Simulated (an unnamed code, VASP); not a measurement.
# Two plane-wave programs on SnO

INCAR

```
SYSTEM = SnO
PREC = Accurate ; ENCUT = 520
EDIFF = 1E-6 ; ISMEAR = 0
SIGMA = 0.15 ; LREAL = .False.
LASPH = .True. ; NELM = 60
ALGO = Normal ; ISIF = 2
LWAVE = .False. ; LCHARG = .False.
GGA = PS ; NBANDS = 28
```

KPOINTS

```
regular mesh
0
Gamma
  12 12 10
  0 0 0
```

Contents of POSCAR:

```
SnO
1.0
    3.4825869220      0.0000000000      0.0000000000
    0.0000000000      3.4825869220      0.0000000000
    0.0000000000      0.0000000000      5.2155221744
Sn O
2 2
Direct
    0.0000000000      0.5000000000      0.2425296443
    0.5000000000      0.0000000000      0.7574703557
    0.0000000000      0.0000000000      0.0000000000
    0.5000000000      0.5000000000      0.0000000000
```

Input for the unnamed code:

```yaml
crystal:
  lattice:
    - [3.482586922, 0.0, 0.0]
    - [0.0, 3.482586922, 0.0]
    - [0.0, 0.0, 5.2155221744]
  atoms:
    - { symbol: Sn, position: [0.0, 0.5, 0.2425296443] }
    - { symbol: Sn, position: [0.5, 0.0, 0.7574703557] }
    - { symbol: O, position: [0.0, 0.0, 0.0] }
    - { symbol: O, position: [0.5, 0.5, 0.0] }
basis:
  ecutwfc: 520.0
kpoints:
  mp_grid: { grid: [12, 12, 10] }
hamiltonian:
  xc: pbesol
scf:
  occupations: { method: gaussian, width: 0.15 }
output:
  forces: true
  stress: true
  eigenvalues: true
```

Alike in both runs: task single point; functional PBEsol; k mesh 12 × 12 × 10; occupations gaussian, width 0.15 eV; no spin polarisation.

|  | VASP | unnamed code |
| --- | --- | --- |
| version | VASP 6.6.1 | unnamed code |
| potentials or method | VASP PAW PBE potentials, release 64 (Sn_d, O) | scalar-relativistic, plane waves, PAW |
| plane-wave cutoff (eV) | 520 | 520 |
| valence electrons in the cell | 40 | 40 |

The unnamed code gave:

```
gap on the k mesh at the Fermi level (eV)                     : none
pressure (GPa)                                                : 12.9
traceless stress, the component that is largest in VASP (GPa) : -14.11
rms of the force components (eV/Å)                            : 0.010
```

Q: Estimate VASP's values.

A: gap on the k mesh at the Fermi level (eV): none; pressure (GPa): 13.3; traceless stress, the component that is largest in VASP (GPa): -14.03; rms of the force components (eV/Å): 0.034.

VASP's potentials were made for PBE, not for PBEsol. Atom by atom the forces differ by 0.044 eV/Å (rms over components). A gap of «none» marks a metal or a gap that the smearing closes. The functional is the same, so the differences come from potentials, cutoffs and numerics.

How long it took:

|  | unnamed code | VASP |
| --- | --- | --- |
| wall time | 17 s | not given |
| run on | 1 thread | 1 core |
| processor | Intel Xeon Platinum 8259CL (Skylake/Cascade Lake) | Intel Xeon 6975P-C (Granite Rapids) |
| launch command | `dft run input.yaml --threads 1 --pin off --max-ram 2048MiB --backend cpu --events-out ev --progress --plain --runs-dir out` | `mpirun -np 1 vasp_std > vasp.out` |

Each time is that of a single run on a shared host, so it is rough. A run may also have computed things that aren't shown. The unnamed code was a development build.
